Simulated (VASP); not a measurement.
# Ru (Pm-3m) in VASP: a series of runs

The runs below take Ru through single point, relaxation of cell and atoms, with PBE.

Everything below comes from runs of VASP 6.6.1. Logs are shortened: lines on timing, memory, paths and dates and some standing lists are left out, and cuts for length are marked.

### Step 1. The cell of the first run

It takes space group Pm-3m (No. 221, cubic). The conventional cell has a = 2.532 Å, b = 2.532 Å, c = 2.532 Å, α = 90.00°, β = 90.00°, γ = 90.00°. Within 3.3 Å of Ru (site symmetry m-3m) lie 6 Ru at 2.53 Å.

### Step 2. Single point, PBE (volume scaled by 1.025)

The input, INCAR:

```
  ALGO = Normal
  EDIFF = 1E-6
  ENCUT = 520
  GGA = PE
  ISIF = 2
  ISMEAR = -1
  LASPH = True
  LCHARG = False
  LREAL = False
  LWAVE = False
  NBANDS = 13
  NELM = 80
  PREC = Accurate
  SIGMA = 0.08
```

The input, KPOINTS:

```
k-points
0
Gamma
  13 13 13
```

The input, POSCAR:

```
Ru
1.0
    2.5323016338      0.0000000000      0.0000000000
    0.0000000000      2.5323016338      0.0000000000
    0.0000000000      0.0000000000      2.5323016338
Ru
1
Direct
    0.0000000000      0.0000000000      0.0000000000
```

Potentials or basis: VASP PAW PBE potentials, release 64 (Ru_pv).

On the command line:

```sh
cat potpaw_PBE.64/Ru_pv/POTCAR > POTCAR
mpirun -np 1 vasp_std > vasp.out
```

OUTCAR:

```text
EDIFF = 1E-6
   ENCUT = 520
   GGA = PE
   ISIF = 2
   ISMEAR = -1
   LASPH = True
   LREAL = False
   NELM = 80
   PREC = Accurate

 ion  position               nearest neighbor table
   1  0.000  0.000  0.000-

  LATTYP: Found a simple cubic cell.
 ALAT       =     2.5323016338

  Lattice vectors:

 A1 = (   2.5323016338,   0.0000000000,   0.0000000000)
 A2 = (   0.0000000000,   2.5323016338,   0.0000000000)
 A3 = (   0.0000000000,   0.0000000000,   2.5323016338)

Analysis of symmetry for initial positions (statically):
=====================================================================
 Subroutine PRICEL returns:
 Original cell was already a primitive cell.

 Routine SETGRP: Setting up the symmetry group for a
 simple cubic supercell.

 Subroutine GETGRP returns: Found 48 space group operations
 (whereof 48 operations were pure point group operations)
 out of a pool of 48 trial point group operations.

The static configuration has the point symmetry O_h .

Analysis of symmetry for dynamics (positions and initial velocities):
=====================================================================
 Subroutine PRICEL returns:
 Original cell was already a primitive cell.

 Routine SETGRP: Setting up the symmetry group for a
 simple cubic supercell.

 Subroutine GETGRP returns: Found 48 space group operations
 (whereof 48 operations were pure point group operations)
 out of a pool of 48 trial point group operations.

The dynamic configuration has the point symmetry O_h .

 Subroutine INISYM returns: Found 48 space group operations
 (whereof 48 operations are pure point group operations),
 and found     1 'primitive' translations

----------------------------------------------------------------------------------------

                                     Primitive cell

  volume of cell :      16.2385

  direct lattice vectors                    reciprocal lattice vectors
     2.532301634  0.000000000  0.000000000     0.394897664  0.000000000  0.000000000
     0.000000000  2.532301634  0.000000000     0.000000000  0.394897664  0.000000000
     0.000000000  0.000000000  2.532301634     0.000000000  0.000000000  0.394897664

  length of vectors
     2.532301634  2.532301634  2.532301634     0.394897664  0.394897664  0.394897664

  position of ions in fractional coordinates (direct lattice)
     0.000000000  0.000000000  0.000000000

  ion indices of the primitive-cell ions
   primitive index   ion index
                 1           1

----------------------------------------------------------------------------------------

 KPOINTS: k-points

Automatic generation of k-mesh.
 Grid dimensions read from file:
 generate k-points for:   13   13   13

 Generating k-lattice:

  Cartesian coordinates                     Fractional coordinates (reciprocal lattice)
     0.030376743  0.000000000  0.000000000     0.076923077  0.000000000  0.000000000
     0.000000000  0.030376743  0.000000000     0.000000000  0.076923077  0.000000000
     0.000000000  0.000000000  0.030376743     0.000000000  0.000000000  0.076923077

  Length of vectors
     0.030376743  0.030376743  0.030376743

  Shift w.r.t. Gamma in fractional coordinates (k-lattice)
     0.000000000  0.000000000  0.000000000

 Subroutine IBZKPT returns following result:
 ===========================================

 Found     84 irreducible k-points:

 Following reciprocal coordinates:
            Coordinates               Weight
  0.000000  0.000000  0.000000      1.000000
  0.076923  0.000000  0.000000      6.000000
  0.153846  0.000000  0.000000      6.000000
  0.230769  0.000000  0.000000      6.000000
  0.307692  0.000000  0.000000      6.000000
  0.384615  0.000000  0.000000      6.000000
[... 16 lines left out ...]
  0.307692  0.307692  0.000000     12.000000
  0.384615  0.307692  0.000000     24.000000
 [... further k-points ...]
   k-points           NKPTS =     84   k-points in BZ     NKDIM =     84   number of bands    NBANDS=     13
   number of dos      NEDOS =    301   number of ions     NIONS =      1
   total plane-waves  NPLWV =   8000
   dimension x,y,z NGX =    20 NGY =   20 NGZ =   20
   dimension x,y,z NGXF=    40 NGYF=   40 NGZF=   40
   ions per type =               1
   NGX,Y,Z   is equivalent  to a cutoff of  13.13, 13.13, 13.13 a.u.
   NGXF,Y,Z  is equivalent  to a cutoff of  26.26, 26.26, 26.26 a.u.
 SYSTEM =  unknown system
   PREC   = accura    normal or accurate (medium, high low for compatibility)
   ISTART =      0    job   : 0-new  1-cont  2-samecut
   ICHARG =      2    charge: 1-file 2-atom 10-const
   ISPIN  =      1    spin polarized calculation?
   LNONCOLLINEAR =      F non collinear calculations
   LSORBIT =      F    spin-orbit coupling
   LASPH  =      T    aspherical Exc in radial PAW
   ENCUT  =  520.0 eV  38.22 Ry    6.18 a.u.   4.71  4.71  4.71*2*pi/ulx,y,z
   NELM   =     80;   NELMIN=  2; NELMDL= -5     # of ELM steps
   EDIFF  = 0.1E-05   stopping-criterion for ELM
   LREAL  =      F    real-space projection
   EDIFFG = 0.1E-04   stopping-criterion for IOM
   NSW    =      0    number of steps for IOM
   IBRION =     -1    ionic relax: 0-MD 1-quasi-New 2-CG
   NFREE  =      0    steps in history (QN), initial steepest desc. (CG)
   ISIF   =      2    stress and relaxation
   ISYM   =      2    0-nonsym 1-usesym 2-fastsym
   POTIM  = 0.5000    time-step for ionic-motion
   TEBEG  =    0.0;   TEEND  =   0.0 temperature during run
   PSTRESS=    0.0 pullay stress
   NELECT =      14.0000    total number of electrons
   NUPDOWN=      -1.0000    fix difference up-down
   EMIN   =  10.00;   EMAX   =-10.00  energy-range for DOS
   EFERMI =   0.00;   METHOD = LEGACY
   ISMEAR =    -1;   SIGMA  =   0.08  broadening in eV -4-tet -1-fermi 0-gaus
   EFERMI_NEDOS =   21; number of points for ismear=-14 and -15
   IALGO  =     38    algorithm
   IMIX   =      4    mixing-type and parameters
     AMIX     =   0.40;   BMIX     =  1.00
     AMIX_MAG =   1.60;   BMIX_MAG =  1.00
  volume/ion in A,a.u.               =      16.24       109.58
  Fermi-wavevector in a.u.,A,eV,Ry     =   1.558124  2.944428 33.031558  2.427751
  Thomas-Fermi vector in A             =   2.661674
   LORBIT       =      0    0 simple, 1 ext, 2 COOP (PROOUT), +10 PAW based schemes
   GGA     = PE    functional components
   LHFCALC =     F    Hartree Fock is set to
   AEXX    =    0.0000 exact exchange contribution
   IVDW    =     0    specifies the selected vdW correction
   LEPSILON=     F    determine dielectric tensor
   LRPA    =     F    only Hartree local field effects (RPA)
 non-spin polarized calculation
  energy-cutoff  :      520.00
  volume of cell :       16.24
 maximum number of plane-waves:       461
 NGX is ok and might be reduce to    20
   NGX =  9   NGY =  9   NGZ =  9

 number of electron      14.0000004 magnetization

 Free energy of the ion-electron system (eV)
  ---------------------------------------------------
  ext. energy  EPLUGINS =         0.00000000
  ---------------------------------------------------
  free energy    TOTEN  =        -8.10774088 eV

  energy without entropy =       -8.07714383  energy(sigma->0) =       -8.09244235

 E-fermi :  10.0878     XC(G=0): -12.8750

 val. band max:       10.0703967429   @ k =   0.3077   0.3077   0.0769
 cond. band min:      10.1001353207   @ k =   0.3846   0.0769   0.0000
 fundamental gap:      0.0297385778
 Fermi energy:        10.0877588390

 k-point     1 :       0.0000    0.0000    0.0000
  band No.  band energies     occupation
      1     -32.3006      2.00000
      2     -32.3006      2.00000
      3     -32.3006      2.00000
      4       3.1172      2.00000
      5       4.9555      2.00000
      6       4.9555      2.00000
      7      11.6331      0.00000
      8      11.6331      0.00000
      9      11.6331      0.00000
     10      21.0562      0.00000
     11      26.5425      0.00000
     12      26.5425      0.00000
     13      26.5425      0.00000

 k-point     2 :       0.0769    0.0000    0.0000
  band No.  band energies     occupation
      1     -32.3586      2.00000
      2     -32.2957      2.00000
      3     -32.2957      2.00000
      4       3.2923      2.00000
      5       4.9936      2.00000
      6       5.1317      2.00000
      7      11.4558      0.00000
      8      11.4558      0.00000
      9      11.6468      0.00000
     10      21.0562      0.00000
     11      25.4813      0.00000
     12      26.8660      0.00000
     13      26.8660      0.00000

 k-point     3 :       0.1538    0.0000    0.0000
  band No.  band energies     occupation
      1     -32.5177      2.00000
      2     -32.2821      2.00000
      3     -32.2821      2.00000
      4       3.7481      2.00000
      5       5.1011      2.00000
      6       5.6859      2.00000
      7      10.9940      0.00002
      8      10.9940      0.00002
      9      11.6847      0.00000
     10      21.0559      0.00000
     11      23.3971      0.00000
     12      27.7529      0.00000
     13      27.7529      0.00000
[... 305 lines left out ...]
 k-point    23 :       0.3077    0.3077    0.0000
  band No.  band energies     occupation
      1     -32.8988      2.00000
      2     -32.8790      2.00000
      3     -32.1864      2.00000
      4       5.6478      2.00000
      5       6.1292      2.00000
      6       9.0417      2.00000
      7      10.0368      1.30787
      8      10.2202      0.32072
      9      10.7730      0.00038
     10      20.2521      0.00000
     11      21.0556      0.00000
     12      23.5953      0.00000
     13      28.8579      0.00000

 k-point    24 :       0.3846    0.3077    0.0000
  band No.  band energies     occupation
      1     -33.0695      2.00000
      2     -32.8661      2.00000
      3     -32.1700      2.00000
      4       5.4211      2.00000
      5       6.1851      2.00000
      6       9.6584      1.99071
      7       9.7090      1.98258
      8      10.2238      0.30877
      9      12.2075      0.00000
     10      18.7927      0.00000
     11      21.0559      0.00000
     12      24.1782      0.00000
     13      28.0129      0.00000

 [... further k-points ...]

------------------------ aborting loop because EDIFF is reached ----------------------------------------

  FORCE on cell =-STRESS in cart. coord.  units (eV):
  Direction    XX          YY          ZZ          XY          YZ          ZX
  --------------------------------------------------------------------------------------
  -------------------------------------------------------------------------------------
  Total       -0.5171327     -0.5171327     -0.5171327      0.0000000      0.0000000      0.0000000
  in kB      -51.0230311    -51.0230311    -51.0230311      0.0000000      0.0000000      0.0000000
  external PRESSURE =     -51.0230311 kB  Pullay stress =       0.0000000 kB

 VOLUME and BASIS-vectors are now :
 -----------------------------------------------------------------------------
  energy-cutoff  :      520.00
  volume of cell :       16.24
      direct lattice vectors                 reciprocal lattice vectors
     2.532301634  0.000000000  0.000000000     0.394897664  0.000000000  0.000000000
     0.000000000  2.532301634  0.000000000     0.000000000  0.394897664  0.000000000
     0.000000000  0.000000000  2.532301634     0.000000000  0.000000000  0.394897664

 POSITION                                       TOTAL-FORCE (eV/Angst)
 -----------------------------------------------------------------------------------
      0.00000      0.00000      0.00000         0.000000      0.000000      0.000000
 -----------------------------------------------------------------------------------
    total drift:                                0.000000      0.000000      0.000000

  FREE ENERGIE OF THE ION-ELECTRON SYSTEM (eV)
  ---------------------------------------------------
  free  energy   TOTEN  =        -8.1077408759 eV

  energy  without entropy=       -8.0771438315  energy(sigma->0) =       -8.09244235
```

It took 5.5 s on 1 thread of Intel Xeon 6975P-C (Granite Rapids), shared host; peak memory 0.13 GiB.

What came out:

- Free energy: -8.1077 eV
- Pressure: -5.1 GPa
- Band gap on the k mesh: zero (band 7 reaches 13.37 eV, above the bottom of band 8 at 9.20 eV)

### Step 3. Single point, PBE (volume scaled by 1.05)

The input, INCAR:

```
  ALGO = Normal
  EDIFF = 1E-6
  ENCUT = 520
  GGA = PE
  ISIF = 2
  ISMEAR = -1
  LASPH = T
  LCHARG = F
  LREAL = F
  LWAVE = F
  NBANDS = 13
  NELM = 100
  PREC = Accurate
  SIGMA = 0.08
```

KPOINTS is that of step 2.

The input, POSCAR:

```
Ru
1.0
    2.5527243032      0.0000000000      0.0000000000
    0.0000000000      2.5527243032      0.0000000000
    0.0000000000      0.0000000000      2.5527243032
Ru
1
Direct
    0.0000000000      0.0000000000      0.0000000000
```

Potentials or basis: VASP PAW PBE potentials, release 64 (Ru_pv).

On the command line:

```sh
cat potpaw_PBE.64/Ru_pv/POTCAR > POTCAR
mpirun -np 1 vasp_std > vasp.out
```

Run time: 7.5 s. Hardware: 1 thread of Intel Xeon 6975P-C (Granite Rapids), shared host; peak memory 0.13 GiB.

It converged, with:

```
Free energy            : -8.0897 eV
Pressure               : -9.6 GPa
Band gap on the k mesh : zero (band 7 reaches 12.87 eV, above the bottom of band 8 at 8.86 eV)
```

Levels at points of the mesh, in eV from the Fermi level:
```
           k point  band 3  band 4  band 5  band 6  band 7  band 8  band 9  band 10  band 11  band 12
(0.00, 0.00, 0.00)  -42.37   -6.83   -4.96   -4.96    1.49    1.49    1.49    11.00    16.27    16.27
```

[end of part 1 of 2]
